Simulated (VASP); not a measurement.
Input of a VASP 6.6.1 run:

Contents of INCAR:

```
SYSTEM = In2GeS2
  PREC = Accurate
  ENCUT = 520
  EDIFF = 1E-7
  ISMEAR = 0
  SIGMA = 0.1
  LREAL = .FALSE.
  LASPH = .TRUE.
  NELM = 100
  ALGO = Normal
  ISIF = 2
  LWAVE = .FALSE.
  LCHARG = .FALSE.
  GGA = PE
  NBANDS = 34
```

The input KPOINTS:

```
regular mesh
0
G
  4 4 4
  0 0 0
```

Contents of POSCAR:

```
In2GeS2
1.0
   -2.6201401395      2.6201401395      4.3661289255
    2.6201401395     -2.6201401395      4.3661289255
    2.6201401395      2.6201401395     -4.3661289255
In Ge S
2 1 2
Direct
    0.8401629789      0.8401629789      0.0000000000
    0.1598370211      0.1598370211      0.0000000000
    0.5000000000      0.5000000000      0.0000000000
    0.7500000000      0.2500000000      0.5000000000
    0.2500000000      0.7500000000      0.5000000000
```

Potentials or basis: VASP PAW PBE potentials, release 64 (In_d, Ge_d, S).

Run with:

```console
$ cat potpaw_PBE.64/In_d/POTCAR potpaw_PBE.64/Ge_d/POTCAR potpaw_PBE.64/S/POTCAR > POTCAR
$ mpirun -np 1 vasp_std > vasp.out
```

Problem. Predict the pressure.

Solution. -0.1 GPa.

Problem. Predict the band gap on the k mesh.

Solution. Zero (bands 26 and 27 overlap by 1.11 eV).

Forces in eV/Å, atoms in the order of the input:
```
In   0.000  0.000  0.019
In   0.000  0.000 -0.019
Ge   0.000  0.000  0.000
S    0.000  0.000  0.000
S    0.000  0.000  0.000
```

Caveat: spin-orbit coupling is left out, which moves the levels of the heavy elements.

Run time: the PBE single point behind this (5 atoms in its input) took 96 s of wall time on one MPI rank of Intel Xeon Platinum 8259CL (Skylake/Cascade Lake). The host was shared, so the time is rough.
